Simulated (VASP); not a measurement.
Input of a VASP 6.6.1 run:

File INCAR:

```
SYSTEM = VSi53
  PREC = Accurate
  ENCUT = 520
  EDIFF = 1E-8
  ISMEAR = -1
  SIGMA = 0.01
  LREAL = Auto
  LASPH = .TRUE.
  NELM = 80
  ALGO = Normal
  ISIF = 2
  LWAVE = .FALSE.
  LCHARG = .FALSE.
  GGA = PE
  LEFG = .TRUE.
  NELECT = 224.0
  NBANDS = 146
```

File KPOINTS:

```
regular mesh
0
G
  2 2 2
  0 0 0
```

File POSCAR:

```
VSi53
1.0
    0.0000000000      8.1406800000      8.1406800000
    8.1406800000      0.0000000000      8.1406800000
    8.1406800000      8.1406800000      0.0000000000
V Si
1 53
Direct
    0.2500000000      0.2500000000      0.2500000000
    0.2500000000      0.2500000000      0.5833333333
    0.2500000000      0.2500000000      0.9166666667
    0.2500000000      0.5833333333      0.2500000000
    0.2500000000      0.5833333333      0.5833333333
    0.2500000000      0.5833333333      0.9166666667
    0.2500000000      0.9166666667      0.2500000000
    0.2500000000      0.9166666667      0.5833333333
    0.2500000000      0.9166666667      0.9166666667
    0.5833333333      0.2500000000      0.2500000000
    0.5833333333      0.2500000000      0.5833333333
    0.5833333333      0.2500000000      0.9166666667
    0.5833333333      0.5833333333      0.2500000000
    0.5833333333      0.5833333333      0.5833333333
    0.5833333333      0.5833333333      0.9166666667
    0.5833333333      0.9166666667      0.2500000000
    0.5833333333      0.9166666667      0.5833333333
    0.5833333333      0.9166666667      0.9166666667
    0.9166666667      0.2500000000      0.2500000000
    0.9166666667      0.2500000000      0.5833333333
    0.9166666667      0.2500000000      0.9166666667
    0.9166666667      0.5833333333      0.2500000000
    0.9166666667      0.5833333333      0.5833333333
    0.9166666667      0.5833333333      0.9166666667
    0.9166666667      0.9166666667      0.2500000000
    0.9166666667      0.9166666667      0.5833333333
    0.9166666667      0.9166666667      0.9166666667
    0.1666666667      0.1666666667      0.1666666667
    0.1666666667      0.1666666667      0.5000000000
    0.1666666667      0.1666666667      0.8333333333
    0.1666666667      0.5000000000      0.1666666667
    0.1666666667      0.5000000000      0.5000000000
    0.1666666667      0.5000000000      0.8333333333
    0.1666666667      0.8333333333      0.1666666667
    0.1666666667      0.8333333333      0.5000000000
    0.1666666667      0.8333333333      0.8333333333
    0.5000000000      0.1666666667      0.1666666667
    0.5000000000      0.1666666667      0.5000000000
    0.5000000000      0.1666666667      0.8333333333
    0.5000000000      0.5000000000      0.1666666667
    0.5000000000      0.5000000000      0.5000000000
    0.5000000000      0.5000000000      0.8333333333
    0.5000000000      0.8333333333      0.1666666667
    0.5000000000      0.8333333333      0.5000000000
    0.5000000000      0.8333333333      0.8333333333
    0.8333333333      0.1666666667      0.1666666667
    0.8333333333      0.1666666667      0.5000000000
    0.8333333333      0.1666666667      0.8333333333
    0.8333333333      0.5000000000      0.1666666667
    0.8333333333      0.5000000000      0.5000000000
    0.8333333333      0.5000000000      0.8333333333
    0.8333333333      0.8333333333      0.1666666667
    0.8333333333      0.8333333333      0.5000000000
    0.8333333333      0.8333333333      0.8333333333
```

Potentials or basis: VASP PAW PBE potentials, release 64 (V_sv, Si).

Run with:

```console
$ cat potpaw_PBE.64/V_sv/POTCAR potpaw_PBE.64/Si/POTCAR > POTCAR
$ mpirun -np 1 vasp_std > vasp.out
```

Task: Predict the largest force.

Result: 0.756 eV/Å.

Electric field gradients, principal values (V/Å²):
| atom | least | middle | greatest (by size) |
| --- | --- | --- | --- |
| 1 V | 0.003 | 0.003 | -0.007 |
| 2 Si | -4.730 | -6.029 | 10.758 |
| 3 Si | -4.729 | -6.029 | 10.758 |
| 4 Si | -4.730 | -6.029 | 10.758 |
| 5 Si | 0.355 | 0.355 | -0.711 |
| 6 Si | -4.729 | -6.028 | 10.758 |
| 7 Si | -4.729 | -6.029 | 10.758 |
| 8 Si | -4.729 | -6.028 | 10.758 |
| 9 Si | 0.144 | 0.144 | -0.288 |
| 10 Si | -4.730 | -6.029 | 10.758 |
| 11 Si | 0.355 | 0.355 | -0.711 |
| 12 Si | -4.729 | -6.028 | 10.758 |
| 13 Si | 0.355 | 0.355 | -0.711 |
| 14 Si | 0.355 | 0.355 | -0.711 |
| 15 Si | 0.041 | 0.108 | -0.149 |
| 16 Si | -4.729 | -6.028 | 10.758 |
| 17 Si | 0.041 | 0.108 | -0.149 |
| 18 Si | 0.041 | 0.108 | -0.150 |
| 19 Si | -4.729 | -6.029 | 10.758 |
| 20 Si | -4.729 | -6.028 | 10.758 |
| 21 Si | 0.144 | 0.144 | -0.288 |
| 22 Si | -4.729 | -6.028 | 10.758 |
| 23 Si | 0.041 | 0.108 | -0.149 |
| 24 Si | 0.041 | 0.108 | -0.150 |
| 25 Si | 0.144 | 0.144 | -0.288 |
| 26 Si | 0.041 | 0.108 | -0.150 |
| 27 Si | 0.144 | 0.144 | -0.288 |
| 28 Si | 13.636 | 13.636 | -27.272 |
| 29 Si | 13.636 | 13.636 | -27.273 |
| 30 Si | -3.113 | -3.736 | 6.850 |
| 31 Si | 13.636 | 13.636 | -27.273 |
| 32 Si | -0.378 | -0.588 | 0.966 |
| 33 Si | -0.378 | -0.588 | 0.966 |
| 34 Si | -3.113 | -3.736 | 6.850 |
| 35 Si | -0.378 | -0.588 | 0.966 |
| 36 Si | -3.113 | -3.736 | 6.850 |
| 37 Si | 13.636 | 13.636 | -27.273 |
| 38 Si | -0.378 | -0.588 | 0.966 |
| 39 Si | -0.378 | -0.588 | 0.966 |
| 40 Si | -0.378 | -0.588 | 0.966 |
| 41 Si | 0.000 | 0.000 | 0.000 |
| 42 Si | -0.377 | -0.588 | 0.966 |
| 43 Si | -0.378 | -0.588 | 0.966 |
| 44 Si | -0.377 | -0.588 | 0.966 |
| 45 Si | -0.020 | -0.021 | 0.041 |
| 46 Si | -3.113 | -3.736 | 6.850 |
| 47 Si | -0.378 | -0.588 | 0.966 |
| 48 Si | -3.113 | -3.736 | 6.850 |
| 49 Si | -0.378 | -0.588 | 0.966 |
| 50 Si | -0.377 | -0.588 | 0.966 |
| 51 Si | -0.020 | -0.021 | 0.041 |
| 52 Si | -3.113 | -3.736 | 6.850 |
| 53 Si | -0.020 | -0.021 | 0.041 |
| 54 Si | -0.021 | -0.021 | 0.041 |

Caveat: the cell carries a net charge on a neutralising background, which shifts energy and pressure; without QUAD_EFG the Cq values of the log hold for a quadrupole moment of 1 mb, not for the nuclei.

The VASP run behind this (54 atoms in its input) needed 31 min of wall time on one MPI rank of Intel Xeon Platinum 8259CL (Skylake/Cascade Lake). The host was shared with other jobs, which can slow a run.
